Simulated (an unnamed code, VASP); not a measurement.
**TiC in VASP and in the unnamed code**

Contents of INCAR:

```
SYSTEM = TiC
PREC = Accurate
ENCUT = 600
EDIFF = 1E-7
ISMEAR = -1
SIGMA = 1.0
LREAL = .False.
LASPH = .True.
NELM = 120
ALGO = Normal
ISIF = 3
LWAVE = .False.
LCHARG = .False.
GGA = PE
IBRION = 2
NSW = 80
EDIFFG = -0.005
GGA_COMPAT = .False.
NELMIN = 4
```

Contents of KPOINTS:

```
regular mesh
0
Gamma
  15 15 15
  0 0 0
```

POSCAR

```
TiC
1.0
    0.0000000000      2.1657188000      2.1657188000
    2.1657188000      0.0000000000      2.1657188000
    2.1657188000      2.1657188000      0.0000000000
Ti C
1 1
Direct
    0.0000000000      0.0000000000      0.0000000000
    0.5000000000      0.5000000000      0.5000000000
```

Input for the unnamed code:

```yaml
crystal:
  lattice:
    - [0.0, 2.1657188, 2.1657188]
    - [2.1657188, 0.0, 2.1657188]
    - [2.1657188, 2.1657188, 0.0]
  atoms:
    - { symbol: Ti, position: [0.0, 0.0, 0.0] }
    - { symbol: C, position: [0.5, 0.5, 0.5] }
basis:
  ecutwfc: 420
  xc_grid: 2
hamiltonian:
  xc: pbe
  pseudopotentials: { kind: paw, paw: { folder: soft_1 } }
kpoints:
  mp_grid: { grid: [15, 15, 15] }
scf:
  occupations: { method: fermi_dirac, width: 1.0 }
  max_iter: 120
relax:
  f_tol: 0.005
  max_steps: 60
  cell: {}
output:
  forces: true
  stress: true
checkpoint:
  write: "../cell.run"
  compress: false
  write_wavefunctions: false
  write_every: 100000
```

Alike in both runs: task relaxation of cell and atoms; functional PBE; k mesh 15 × 15 × 15; occupations fermi-dirac, width 1 eV; no spin polarisation.

|  | VASP | unnamed code |
| --- | --- | --- |
| version | VASP 6.6.1 | unnamed code |
| potentials or method | VASP PAW PBE potentials, release 64 (Ti_sv, C) | plane-wave PAW DFT |
| plane-wave cutoff (eV) | 600 | 420 |
| valence electrons in the cell | 16 | 16 |

```tsv
	VASP	unnamed code	unnamed code less VASP
relaxed volume (Å³/atom)	10.96	10.96	-0.002
relaxed length of the cell vector where the two differ most in proportion (Å)	3.141	3.141	-0.0001
```

Cost of the runs:

|  | VASP | unnamed code |
| --- | --- | --- |
| wall time | not given | 2.8 s |
| run on | 1 core | 8 threads |
| processor | Intel Xeon 8259CL | Arm Neoverse V1 |
| launch command | `mpirun -np 1 vasp_std > vasp.out` | `dft run input.yaml --threads 8 --pin off --max-ram 19783MiB --backend cpu --events-out ev --progress --plain --runs-dir out` |

Each run was timed once on a host shared with other jobs, which can slow it. The unnamed code's time covers its whole relaxation, of 7 steps. The unnamed code was a development build.
